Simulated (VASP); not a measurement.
Input of a VASP 6.6.1 run:

The input INCAR:

```
SYSTEM = CoSi4Ru3
ALGO = Normal ; EDIFF = 1E-6
ENCUT = 600 ; GGA = PE
GGA_COMPAT = .FALSE. ; ISIF = 2
ISMEAR = 0 ; ISPIN = 2
LASPH = .TRUE. ; LCHARG = .FALSE.
LMAXMIX = 4 ; LORBIT = 11
LREAL = .FALSE. ; LWAVE = .FALSE.
MAGMOM = 3 0 0 0 0 0 0 0 ; NBANDS = 48
NELM = 200 ; PREC = Accurate
SIGMA = 0.1
```

Contents of KPOINTS:

```
k-points
0
G
  4 4 4
  0 0 0
```

POSCAR

```
CoSi4Ru3
1.0
   -2.9112998919      2.9112998919      2.9112998919
    2.9112998919     -2.9112998919      2.9112998919
    2.9112998919      2.9112998919     -2.9112998919
Co Si Ru
1 4 3
Direct
    0.0000000000      0.0000000000      0.0000000000
    0.5000000000      0.5000000000      0.5000000000
    0.0000000000      0.5000000000      0.0000000000
    0.5000000000      0.0000000000      0.0000000000
    0.0000000000      0.0000000000      0.5000000000
    0.5000000000      0.0000000000      0.5000000000
    0.0000000000      0.5000000000      0.5000000000
    0.5000000000      0.5000000000      0.0000000000
```

Potentials or basis: VASP PAW PBE potentials, release 64 (Co, Si, Ru_pv).

Launch:

```bash
$ cat potpaw_PBE.64/Co/POTCAR potpaw_PBE.64/Si/POTCAR potpaw_PBE.64/Ru_pv/POTCAR > POTCAR
$ mpirun -np 1 vasp_std > vasp.out
```

Problem. What does it give for the net moment?

Solution. 0.87 μB per cell.

Problem. Estimate the site moments.

Solution. Co +0.72; Si -0.00; Ru +0.07 μB.

Problem. What does it give for the pressure?

Solution. 0.0 GPa.

Caveat: the k points lie up to 0.38 Å⁻¹ apart.

The PBE single point behind this (8 atoms in its input) took 3.3 min of wall time on one MPI rank of virtual AMD Turin. The host was shared, so the time is rough.
